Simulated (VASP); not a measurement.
# W18S36O (a cell with a defect) in VASP: single point with PBE

Aim: the single point of W18S36O (a cell with a defect) with PBE.

Program: VASP 6.6.1. These are calculated values, not measurements. Logs are shortened: lines on timing, memory, paths and dates and some standing lists are left out, and cuts for length are marked.

## (1) The cell of the first run

The cell holds a defect, 55 atoms: a = 9.381 Å, b = 9.381 Å, c = 12.165 Å, α = 90.00°, β = 90.00°, γ = 120.00°.

## (2) Single point, PBE, collinear spin

File INCAR:

```
SYSTEM = W18S36O
PREC = Accurate ; ENCUT = 520
EDIFF = 1E-6 ; ISMEAR = -1
SIGMA = 0.01 ; LREAL = Auto
LASPH = .TRUE. ; NELM = 200
ALGO = Normal ; ISIF = 2
LWAVE = .FALSE. ; LCHARG = .FALSE.
ISPIN = 2 ; MAGMOM = 0.04 0.02 0.02 0.08 0.04 0.09 0.08 0.01 0.04 0.01 0.06 0.16 0.04 0.21 0.05 0.06 0.1 0.21 0 0 0 0 0.01 0 0 0 0 0 0.01 0 0 0 0 0 0 0 0 0 0 0 0 0 0 0 0 0 0 0 0 0 0 0 0 0 -0.01
LORBIT = 11 ; NUPDOWN = 2.0
LMAXMIX = 4 ; GGA = PE
NELECT = 476.0 ; NBANDS = 274
GGA_COMPAT = .FALSE.
```

File KPOINTS:

```
Automatic mesh
0
G
  1 1 1
  0 0 0
```

File POSCAR:

```
W18S36O
1.0
    9.3812494643     -0.0000000850      0.0000000000
   -4.6906246585      8.1244003979      0.0000000000
    0.0000000000      0.0000000000     12.1647637133
W S O
18 36 1
Direct
    0.1116539441      0.2194017880      0.2564768792
    0.2211787342      0.1096542289      0.7460008468
    0.1106432837      0.5512729530      0.2551564908
    0.2193350323      0.4384421033      0.7463666199
    0.1118206330      0.8836857874      0.2561001903
    0.2222737842      0.7767988842      0.7466406313
    0.4434457884      0.2174365802      0.2547054007
    0.5509914351      0.1051413705      0.7461306652
    0.4414435446      0.5482319753      0.2565012884
    0.5535222898      0.4405281189      0.7460138328
    0.4411610793      0.8827464637      0.2562693251
    0.5439812667      0.7702599899      0.7415225719
    0.7779757459      0.2180948900      0.2564191525
    0.8923837980      0.1171358663      0.7411553974
    0.7759592613      0.5489574911      0.2564068688
    0.8845454801      0.4410819204      0.7463199157
    0.7769986917      0.8840566060      0.2563198168
    0.8876006104      0.7682244922      0.7414818167
    0.1143030000      0.2210352545      0.6119767383
    0.2204333263      0.1066989077      0.1240347293
    0.1082284930      0.2172139537      0.8780374090
    0.2215955450      0.1070384513      0.3867732079
    0.1097692321      0.5526112387      0.6161903844
    0.2211482996      0.4402092671      0.1235810423
    0.1092435935      0.5517369088      0.8775084016
    0.2202423672      0.4404937034      0.3876002119
    0.1127166629      0.8870274953      0.6135808588
    0.2211175328      0.7732202762      0.1235282361
    0.1072416006      0.8848819817      0.8765653368
    0.2203100042      0.7721010451      0.3872710986
    0.4430476347      0.2188393056      0.6152926795
    0.5550894042      0.1061710120      0.1244261625
    0.4428546771      0.2183218698      0.8780141881
    0.5535623583      0.1063292770      0.3862710197
    0.4392298997      0.5467016702      0.6126479274
    0.5544636184      0.4403119915      0.1239149156
    0.4419355872      0.5515755871      0.8775513219
    0.5533218606      0.4379237696      0.3869840155
    0.4396095093      0.8862907485      0.6120451290
    0.5506705021      0.7711694048      0.1279494877
    0.4426795682      0.8837671097      0.8783719779
    0.5529958505      0.7723488634      0.3871302212
    0.7726657161      0.2204818422      0.6131914776
    0.8900190496      0.1097906292      0.1280270981
    0.7752893499      0.2170876880      0.8767833276
    0.8882523579      0.1068668044      0.3872123401
    0.7728845180      0.5464860942      0.6122950383
    0.8872231841      0.4400757948      0.1242214379
    0.7747955679      0.5514907980      0.8778334227
    0.8883583480      0.4401626343      0.3869240818
    0.7757720118      0.8854867156      0.6139409615
    0.8886664779      0.7714900653      0.1279122117
    0.7755442285      0.8861418704      0.8546874856
    0.8877847007      0.7728537243      0.3866560799
    0.7763484050      0.8874715034     -0.0239366846
```

Potentials or basis: VASP PAW PBE potentials, release 64 (W_sv, S, O).

The run is started by

```sh
cat potpaw_PBE.64/W_sv/POTCAR potpaw_PBE.64/S/POTCAR potpaw_PBE.64/O/POTCAR > POTCAR
mpirun -np 1 vasp_gam > vasp.out
```

OUTCAR:

```text
SYSTEM = W18S36O
   PREC = Accurate
   ENCUT = 520
   EDIFF = 1E-6
   ISMEAR = -1
   LREAL = Auto
   LASPH = .TRUE.
   NELM = 200
   ISIF = 2
   ISPIN = 2
   LORBIT = 11
   NUPDOWN = 2.0
   GGA = PE
   NELECT = 476.0

 ion  position               nearest neighbor table
   1  0.112  0.219  0.256-  44 2.38  26 2.40  22 2.40  46 2.41  24 2.41  20 2.42   9 3.09   3 3.12
                             7 3.12  13 3.12  17 3.14   5 3.15
   2  0.221  0.110  0.746-  31 2.40  21 2.41  19 2.41  33 2.41  29 2.42  27 2.42   4 3.09  10 3.11
                             8 3.12  14 3.12   6 3.13  18 3.17
   3  0.111  0.551  0.255-  26 2.41  30 2.41  24 2.41  28 2.41  50 2.41  48 2.41  11 3.11   5 3.11
                             9 3.12   1 3.12  13 3.12  15 3.13
   4  0.219  0.438  0.746-  19 2.41  21 2.41  23 2.41  37 2.41  35 2.42  25 2.42  14 3.04  12 3.08
                             2 3.09  10 3.13  16 3.15   6 3.16
   5  0.112  0.884  0.256-  52 2.39  30 2.40  28 2.41  22 2.41  54 2.42  20 2.42  11 3.09   3 3.11
                             7 3.12  17 3.14  15 3.15   1 3.15
   6  0.222  0.777  0.747-  41 2.40  29 2.41  39 2.41  27 2.41  23 2.42  25 2.42  12 3.05   8 3.08
                            18 3.10   2 3.13  16 3.16   4 3.16
   7  0.443  0.217  0.255-  32 2.41  34 2.41  38 2.41  20 2.41  36 2.41  22 2.41   9 3.11  15 3.11
                             5 3.12   1 3.12  11 3.13  13 3.14
   8  0.551  0.105  0.746-  31 2.40  33 2.41  39 2.41  41 2.41  45 2.42  43 2.42   6 3.08  12 3.11
                             2 3.12  10 3.13  16 3.14  14 3.15
   9  0.441  0.548  0.257-  40 2.39  26 2.40  38 2.40  24 2.41  36 2.41  42 2.42   1 3.09   7 3.11
[... 51 lines left out ...]
  51  0.776  0.885  0.614-  18 2.42  14 2.44  12 2.44
  52  0.889  0.771  0.128-  15 2.39   5 2.39  17 2.40
  53  0.776  0.886  0.855-  55 1.48  18 2.32  14 2.33  12 2.33
  54  0.888  0.773  0.387-  17 2.40  15 2.41   5 2.42
  55  0.776  0.887  0.976-  53 1.48

  LATTYP: Found a hexagonal cell.
 ALAT       =     9.3812494643
 C/A-ratio  =     1.2967103966

  Lattice vectors:

 A1 = (   9.3812494643,  -0.0000000850,   0.0000000000)
 A2 = (  -4.6906246585,   8.1244003979,   0.0000000000)
 A3 = (   0.0000000000,   0.0000000000,  12.1647637133)

Analysis of symmetry for initial positions (statically):
=====================================================================
 Subroutine PRICEL returns:
 Original cell was already a primitive cell.

 Routine SETGRP: Setting up the symmetry group for a
 hexagonal supercell.

 Subroutine GETGRP returns: Found  1 space group operations
 (whereof  1 operations were pure point group operations)
 out of a pool of 24 trial point group operations.

The static configuration has the point symmetry C_1 .

Analysis of symmetry for dynamics (positions and initial velocities):
=====================================================================
 Subroutine PRICEL returns:
 Original cell was already a primitive cell.

 Routine SETGRP: Setting up the symmetry group for a
 hexagonal supercell.

 Subroutine GETGRP returns: Found  1 space group operations
 (whereof  1 operations were pure point group operations)
 out of a pool of 24 trial point group operations.

The dynamic configuration has the point symmetry C_1 .

Analysis of structural, dynamic, and magnetic symmetry:
=====================================================================
 Subroutine PRICEL returns:
 Original cell was already a primitive cell.

 Routine SETGRP: Setting up the symmetry group for a
 hexagonal supercell.

 Subroutine GETGRP returns: Found  1 space group operations
 (whereof  1 operations were pure point group operations)
 out of a pool of 24 trial point group operations.

The overall configuration has the point symmetry C_1 .

 Subroutine INISYM returns: Found  1 space group operations
 (whereof  1 operations are pure point group operations),
 and found     1 'primitive' translations

----------------------------------------------------------------------------------------

                                     Primitive cell

  volume of cell :     927.1621

  direct lattice vectors                    reciprocal lattice vectors
[... 160 lines left out ...]
   PREC   = accura    normal or accurate (medium, high low for compatibility)
   ISTART =      0    job   : 0-new  1-cont  2-samecut
   ICHARG =      2    charge: 1-file 2-atom 10-const
   ISPIN  =      2    spin polarized calculation?
   LNONCOLLINEAR =      F non collinear calculations
   LSORBIT =      F    spin-orbit coupling
   LASPH  =      T    aspherical Exc in radial PAW
   ENCUT  =  520.0 eV  38.22 Ry    6.18 a.u.  17.44 17.44 22.62*2*pi/ulx,y,z
   NELM   =    200;   NELMIN=  2; NELMDL= -5     # of ELM steps
   EDIFF  = 0.1E-05   stopping-criterion for ELM
   LREAL  =      T    real-space projection
   EDIFFG = 0.1E-04   stopping-criterion for IOM
   NSW    =      0    number of steps for IOM
[... 5 lines left out ...]
   TEBEG  =    0.0;   TEEND  =   0.0 temperature during run
   PSTRESS=    0.0 pullay stress
   NELECT =     476.0000    total number of electrons
   NUPDOWN=       2.0000    fix difference up-down
   EMIN   =  10.00;   EMAX   =-10.00  energy-range for DOS
   EFERMI =   0.00;   METHOD = LEGACY
   ISMEAR =    -1;   SIGMA  =   0.01  broadening in eV -4-tet -1-fermi 0-gaus
   EFERMI_NEDOS =   21; number of points for ismear=-14 and -15
   IALGO  =     38    algorithm
   IMIX   =      4    mixing-type and parameters
     AMIX     =   0.40;   BMIX     =  1.00
     AMIX_MAG =   1.60;   BMIX_MAG =  1.00
  volume/ion in A,a.u.               =      16.86       113.76
  Fermi-wavevector in a.u.,A,eV,Ry     =   1.310867  2.477179 23.379870  1.718372
  Thomas-Fermi vector in A             =   2.441368
   LORBIT       =     11    0 simple, 1 ext, 2 COOP (PROOUT), +10 PAW based schemes
   GGA     = PE    functional components
   LHFCALC =     F    Hartree Fock is set to
   AEXX    =    0.0000 exact exchange contribution
   IVDW    =     0    specifies the selected vdW correction
   LEPSILON=     F    determine dielectric tensor
   LRPA    =     F    only Hartree local field effects (RPA)
 spin polarized calculation
  energy-cutoff  :      520.00
  volume of cell :      927.16
 maximum number of plane-waves:     12542
 NGX is ok and might be reduce to    70
   NGX = 35   NGY = 35   NGZ = 45

 number of electron     475.9999997 magnetization       1.9997071

 Free energy of the ion-electron system (eV)
  ---------------------------------------------------
  ext. energy  EPLUGINS =         0.00000000
  ---------------------------------------------------
  free energy    TOTEN  =      -407.80904498 eV

  energy without entropy =     -407.78974706  energy(sigma->0) =     -407.79939602

 E-fermi :   8.3776     XC(G=0): -11.2485

 val. band max:        9.4172436554   @ k =   0.0000   0.0000   0.0000
 cond. band min:       9.4324724147   @ k =   0.0000   0.0000   0.0000
 fundamental gap:      0.0152287594
 Fermi energy:         9.4242866837

 spin component 1

 k-point     1 :       0.0000    0.0000    0.0000
  band No.  band energies     occupation
      1     -66.5118      1.00000
      2     -66.4851      1.00000
      3     -66.4785      1.00000
      4     -66.4748      1.00000
      5     -66.4716      1.00000
      6     -66.4664      1.00000
[... 242 lines left out ...]
    249       9.8339      0.00000
    250       9.8427      0.00000
 Fermi energy:         8.3775569414

 spin component 2

 k-point     1 :       0.0000    0.0000    0.0000
  band No.  band energies     occupation
      1     -66.5015      1.00000
      2     -66.4631      1.00000
      3     -66.4548      1.00000
      4     -66.4506      1.00000
      5     -66.4501      1.00000
      6     -66.4464      1.00000
[... 242 lines left out ...]
    249       9.8686      0.00000
    250       9.9374      0.00000
 [bands above 250 left out]

------------------------ aborting loop because EDIFF is reached ----------------------------------------

  FORCE on cell =-STRESS in cart. coord.  units (eV):
  Direction    XX          YY          ZZ          XY          YZ          ZX
  --------------------------------------------------------------------------------------
  -------------------------------------------------------------------------------------
  Total       79.4341297     79.2734547     42.1484531     -0.4344771      0.7790208      0.3718306
  in kB      137.2657051    136.9880515     72.8343995     -0.7507957      1.3461826      0.6425398
  external PRESSURE =     115.6960520 kB  Pullay stress =       0.0000000 kB

 VOLUME and BASIS-vectors are now :
 -----------------------------------------------------------------------------
  energy-cutoff  :      520.00
  volume of cell :      927.16
      direct lattice vectors                 reciprocal lattice vectors
     9.381249464 -0.000000085  0.000000000     0.106595610  0.061543003  0.000000000
    -4.690624658  8.124400398  0.000000000     0.000000001  0.123086007  0.000000000
     0.000000000  0.000000000 12.164763713     0.000000000  0.000000000  0.082204638

 POSITION                                       TOTAL-FORCE (eV/Angst)
 -----------------------------------------------------------------------------------
      0.01832      1.78251      3.11998        -0.086520      0.054951     -0.012657
      1.56059      0.89087      9.07492         0.316425     -0.069244      0.101076
     -1.54784      4.47876      3.10392        -0.119331     -0.044341     -0.012181
      0.00107      3.56208      9.07937         0.262283      0.044521      0.025755
     -3.09602      7.17942      3.11540        -0.152508      0.110636     -0.012815
     -1.55847      6.31103      9.08271         0.168200     -0.084006     -0.026174
[... 47 lines left out ...]
      4.70336      6.27897      4.70358         0.068887     -0.042608     -0.525139
      3.12032      7.21017     11.87358         0.000293     -0.032530      0.153557
 -----------------------------------------------------------------------------------
    total drift:                                0.008819      0.009214      0.000648

  FREE ENERGIE OF THE ION-ELECTRON SYSTEM (eV)
  ---------------------------------------------------
  free  energy   TOTEN  =      -407.8090449768 eV

  energy  without entropy=     -407.7897470584  energy(sigma->0) =     -407.79939602

 total charge

# of ion       s       p       d       tot
------------------------------------------
    1        2.319   6.334   3.446  12.100
    2        2.318   6.329   3.433  12.080
    3        2.318   6.331   3.439  12.087
    4        2.316   6.330   3.446  12.092
    5        2.319   6.332   3.443  12.093
    6        2.316   6.330   3.447  12.093
[... 47 lines left out ...]
   54        1.361   2.381   0.000   3.742
   55        1.607   3.508   0.000   5.115
--------------------------------------------------
tot         92.306 203.183  62.123 357.612

 magnetization (x)

# of ion       s       p       d       tot
------------------------------------------
    1        0.003   0.000   0.048   0.051
    2        0.005  -0.000   0.022   0.027
    3        0.004   0.000   0.018   0.021
    4        0.004   0.000   0.090   0.094
    5        0.003   0.000   0.048   0.051
    6        0.004   0.001   0.101   0.106
[... 47 lines left out ...]
   54        0.000  -0.000   0.000   0.000
   55       -0.000  -0.005   0.000  -0.005
--------------------------------------------------
tot          0.110  -0.023   1.486   1.573
```

It took 43 min on 1 thread of Intel Xeon 8259CL, shared host; peak memory 1.3 GiB.

What came out:

- Free energy: -407.8090 eV
- Largest force: 0.891 eV/Å
- Net moment: 2.00 μB per cell
- Site moments: W +0.05, +0.03, +0.02, +0.09, +0.11, +0.01, +0.07, +0.20, +0.04, +0.26, +0.06 (each value once); S -0.00, +0.00, +0.01 (each value once); O -0.01 μB
- Valence electrons inside the program's atomic spheres: W 12.10, 12.08, 12.09, 12.15, 12.16 (each value once); S 3.74, 3.75, 3.73 (each value once); O 5.12

Forces on the atoms (eV/Å):
```
W   -0.087  0.055 -0.013
W    0.316 -0.069  0.101
W   -0.119 -0.044 -0.012
W    0.262  0.045  0.026
W   -0.153  0.111 -0.013
W    0.168 -0.084 -0.026
W   -0.070  0.048  0.014
W   -0.049  0.257  0.093
W   -0.079  0.105 -0.024
W    0.055 -0.278  0.114
W   -0.145  0.212 -0.022
W   -0.380 -0.368  0.001
W   -0.309  0.137 -0.008
W    0.132  0.414  0.024
W   -0.083  0.060 -0.011
W    0.046 -0.171  0.031
W   -0.190  0.055  0.037
W    0.595 -0.449  0.053
S   -0.091 -0.029  0.749
S    0.040 -0.069  0.541
S   -0.082  0.073 -0.704
S    0.104 -0.051 -0.664
S   -0.115 -0.033  0.659
S    0.045 -0.066  0.585
S   -0.107  0.020 -0.681
S    0.046 -0.025 -0.643
S   -0.080  0.061  0.764
S    0.029 -0.005  0.527
S   -0.017  0.071 -0.637
S    0.040 -0.008 -0.586
S   -0.048 -0.042  0.574
S    0.060 -0.076  0.528
S   -0.063  0.006 -0.629
S    0.071 -0.014 -0.614
S    0.007  0.065  0.788
S    0.037 -0.028  0.531
S    0.001  0.042 -0.715
S    0.035  0.008 -0.622
S   -0.042  0.056  0.725
S    0.106 -0.076  0.505
S   -0.074  0.071 -0.648
S    0.118 -0.029 -0.600
S   -0.029  0.002  0.721
S    0.055 -0.038  0.449
S   -0.076  0.084 -0.651
S    0.064 -0.040 -0.562
S   -0.078  0.093  0.702
S    0.091 -0.071  0.532
S   -0.020  0.110 -0.656
S    0.067 -0.025 -0.596
S   -0.119  0.024  0.760
S    0.094 -0.039  0.462
S   -0.050  0.019 -0.890
S    0.069 -0.043 -0.525
O    0.000 -0.033  0.154
```

Caveat: the k points lie up to 0.77 Å⁻¹ apart; the cell carries a net charge on a neutralising background, which shifts energy and pressure; the cell is charged against a uniform background, so pressure and absolute levels hang on convention; spin-orbit coupling is left out, which moves the levels of the heavy elements; the total moment is fixed, so each spin has its own Fermi level and the state may be an excited one.
